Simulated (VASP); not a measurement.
# MoS2 in VASP: single point with PBEsol

Aim: the single point of MoS2 with PBEsol.

All numbers are computed with VASP 6.6.1; they aren't measurements. Logs are shortened: lines on timing, memory, paths and dates and some standing lists are left out, and cuts for length are marked.

## 1. The cell of the first run

The cell holds a slab with vacuum, 3 atoms: a = 3.141 Å, b = 3.141 Å, c = 25.472 Å, α = 90.00°, β = 90.00°, γ = 120.00°.

## 2. Single point, PBEsol

INCAR

```
PREC = Accurate
ENCUT = 400
EDIFF = 1E-6
ISMEAR = 0
SIGMA = 0.04
LREAL = False
LASPH = True
NELM = 120
ALGO = Normal
ISIF = 2
LWAVE = False
LCHARG = False
LDIPOL = True
IDIPOL = 3
DIPOL = 0.5 0.5 0.637
GGA = PS
NBANDS = 20
GGA_COMPAT = False
NELMDL = -8
```

KPOINTS

```
Automatic mesh
0
Gamma
  12 12 1
```

POSCAR

```
MoS2
1.0
    3.1406558096      0.0000000000      0.0000000000
   -1.5703279048      2.7198877157      0.0000000000
    0.0000000000      0.0000000000     25.4720565957
S Mo
2 1
Direct
    0.6666666667      0.3333333333      0.5755834777
    0.6666666667      0.3333333333      0.6989486617
    0.3333333333      0.6666666667      0.6377426988
```

Potentials or basis: VASP PAW PBE potentials, release 64 (S, Mo_sv).

Started as:

```
cat potpaw_PBE.64/S/POTCAR potpaw_PBE.64/Mo_sv/POTCAR > POTCAR
mpirun -np 1 vasp_std > vasp.out
```

OUTCAR:

```text
PREC = Accurate
   ENCUT = 400
   EDIFF = 1E-6
   ISMEAR = 0
   LREAL = False
   LASPH = True
   NELM = 120
   ISIF = 2
   GGA = PS
   NELMDL = -8

 ion  position               nearest neighbor table
   1  0.667  0.333  0.576-   3 2.41   3 2.41   3 2.41
   2  0.667  0.333  0.699-   3 2.39   3 2.39   3 2.39
   3  0.333  0.667  0.638-   2 2.39   2 2.39   2 2.39   1 2.41   1 2.41   1 2.41

  LATTYP: Found a hexagonal cell.
 ALAT       =     3.1406558096
 C/A-ratio  =     8.1104260193

  Lattice vectors:

 A1 = (   3.1406558096,   0.0000000000,   0.0000000000)
 A2 = (  -1.5703279048,   2.7198877157,   0.0000000000)
 A3 = (   0.0000000000,   0.0000000000,  25.4720565957)

Analysis of symmetry for initial positions (statically):
=====================================================================
 Subroutine PRICEL returns:
 Original cell was already a primitive cell.

 Routine SETGRP: Setting up the symmetry group for a
 hexagonal supercell.

 Subroutine GETGRP returns: Found  6 space group operations
 (whereof  6 operations were pure point group operations)
 out of a pool of 24 trial point group operations.

The static configuration has the point symmetry C_3v.

Analysis of symmetry for dynamics (positions and initial velocities):
=====================================================================
 Subroutine PRICEL returns:
 Original cell was already a primitive cell.

 Routine SETGRP: Setting up the symmetry group for a
 hexagonal supercell.

 Subroutine GETGRP returns: Found  6 space group operations
 (whereof  6 operations were pure point group operations)
 out of a pool of 24 trial point group operations.

The dynamic configuration has the point symmetry C_3v.

 Subroutine INISYM returns: Found  6 space group operations
 (whereof  6 operations are pure point group operations),
 and found     1 'primitive' translations

----------------------------------------------------------------------------------------

                                     Primitive cell

  volume of cell :     217.5882

  direct lattice vectors                    reciprocal lattice vectors
     3.140655810  0.000000000  0.000000000     0.318404837  0.183831118  0.000000000
    -1.570327905  2.719887716  0.000000000     0.000000000  0.367662236  0.000000000
     0.000000000  0.000000000 25.472056596     0.000000000  0.000000000  0.039258707

  length of vectors
     3.140655810  3.140655810 25.472056596     0.367662236  0.367662236  0.039258707

[... 82 lines left out ...]
   ISIF   =      2    stress and relaxation
   ISYM   =      2    0-nonsym 1-usesym 2-fastsym
   POTIM  = 0.5000    time-step for ionic-motion
   TEBEG  =    0.0;   TEEND  =   0.0 temperature during run
   PSTRESS=    0.0 pullay stress
   NELECT =      26.0000    total number of electrons
   NUPDOWN=      -1.0000    fix difference up-down
   EMIN   =  10.00;   EMAX   =-10.00  energy-range for DOS
   EFERMI =   0.00;   METHOD = LEGACY
   ISMEAR =     0;   SIGMA  =   0.04  broadening in eV -4-tet -1-fermi 0-gaus
   EFERMI_NEDOS =   21; number of points for ismear=-14 and -15
   IALGO  =     38    algorithm
   IMIX   =      4    mixing-type and parameters
     AMIX     =   0.40;   BMIX     =  1.00
     AMIX_MAG =   1.60;   BMIX_MAG =  1.00
  volume/ion in A,a.u.               =      72.53       489.45
  Fermi-wavevector in a.u.,A,eV,Ry     =   0.806345  1.523771  8.846400  0.650192
  Thomas-Fermi vector in A             =   1.914760
   LORBIT       =      0    0 simple, 1 ext, 2 COOP (PROOUT), +10 PAW based schemes
   GGA     = PS    functional components
   LHFCALC =     F    Hartree Fock is set to
   AEXX    =    0.0000 exact exchange contribution
   IVDW    =     0    specifies the selected vdW correction
   LEPSILON=     F    determine dielectric tensor
   LRPA    =     F    only Hartree local field effects (RPA)
 non-spin polarized calculation
 Gauss-broadening in eV      SIGMA  =   0.04
  energy-cutoff  :      400.00
  volume of cell :      217.59
 maximum number of plane-waves:      3981
   NGX = 11   NGY = 11   NGZ = 83

 dipolmoment           0.000000      0.000000     -0.000565 electrons x Angstroem

 number of electron      26.0000004 magnetization

 dipolmoment           0.000000      0.000000      0.000867 electrons x Angstroem

 Free energy of the ion-electron system (eV)
  ---------------------------------------------------
  ext. energy  EPLUGINS =         0.00000000
  ---------------------------------------------------
  free energy    TOTEN  =       -23.41765831 eV

  energy without entropy =      -23.41765831  energy(sigma->0) =      -23.41765831

 E-fermi :  -2.4962     XC(G=0):  -3.0646

 val. band max:       -2.7976439461   @ k =   0.3333   0.3333   0.0000
 cond. band min:      -0.9646392320   @ k =   0.3333   0.3333   0.0000
 fundamental gap:      1.8330047141
 Fermi energy:        -2.4962183895

 k-point     1 :       0.0000    0.0000    0.0000
  band No.  band energies     occupation
      1     -63.5104      2.00000
      2     -37.7213      2.00000
      3     -37.4546      2.00000
      4     -37.4546      2.00000
      5     -16.9916      2.00000
      6     -15.6751      2.00000
[... 426 lines left out ...]
     19       4.7792      0.00000
     20       6.8534      0.00000

------------------------ aborting loop because EDIFF is reached ----------------------------------------

 vacuum level on the upper side and lower side of the slab       (xc-potential included)        -0.000        -0.018

  FORCE on cell =-STRESS in cart. coord.  units (eV):
  Direction    XX          YY          ZZ          XY          YZ          ZX
  --------------------------------------------------------------------------------------
  -------------------------------------------------------------------------------------
  Total       -0.3489962     -0.3489962     -0.8686043      0.0000000      0.0000000      0.0000000
  in kB       -2.5697799     -2.5697799     -6.3958345      0.0000000      0.0000000      0.0000000
  external PRESSURE =      -3.8451314 kB  Pullay stress =       0.0000000 kB

 VOLUME and BASIS-vectors are now :
 -----------------------------------------------------------------------------
  energy-cutoff  :      400.00
  volume of cell :      217.59
      direct lattice vectors                 reciprocal lattice vectors
     3.140655810  0.000000000  0.000000000     0.318404837  0.183831118  0.000000000
    -1.570327905  2.719887716  0.000000000     0.000000000  0.367662236  0.000000000
     0.000000000  0.000000000 25.472056596     0.000000000  0.000000000  0.039258707

 POSITION                                       TOTAL-FORCE (eV/Angst)
 -----------------------------------------------------------------------------------
      1.57033      0.90663     14.66129         0.000000      0.000000      0.424100
      1.57033      0.90663     17.80366        -0.000000     -0.000000     -0.052788
     -0.00000      1.81326     16.24462         0.000000      0.000000     -0.371313
 -----------------------------------------------------------------------------------
    total drift:                                0.000001     -0.000000     -0.000335

  FREE ENERGIE OF THE ION-ELECTRON SYSTEM (eV)
  ---------------------------------------------------
  free  energy   TOTEN  =       -23.4176583082 eV

  energy  without entropy=      -23.4176583082  energy(sigma->0) =      -23.41765831

 vacuum level on the upper side and lower side of the slab         3.116         3.098
```

stdout:

```text
POSCAR found type information on POSCAR S Mo
 POSCAR found :  2 types and       3 ions
 scaLAPACK will be used
 -----------------------------------------------------------------------------
|                                                                             |
|                                                                             |
|     You enforced a specific xc type in the INCAR file but a different       |
|     I HOPE YOU KNOW WHAT YOU ARE DOING!                                     |
|                                                                             |
 -----------------------------------------------------------------------------

 LDA part: xc-table for (Slater+PW92), standard interpolation
 POSCAR, INCAR and KPOINTS ok, starting setup
 FFT: planning ... GRIDC
 FFT: planning ... GRID_SOFT
 FFT: planning ... GRID
 WAVECAR not read
 entering main loop
```

Run time: 57 s. Hardware: 1 thread of Intel Xeon 8481C, shared host; peak memory 0.26 GiB.

What came out:

```yaml
Free_energy: -23.4177 eV
Largest_force: 0.424 eV/Å
Band_gap_on_the_k_mesh: 1.83 eV
```

Forces in eV/Å, atoms in the order of the input:
```
S    0.000  0.000  0.424
S    0.000  0.000 -0.053
Mo   0.000  0.000 -0.371
```

Caveat: the PAW data sets were made with another functional, which shifts forces and pressure a little.
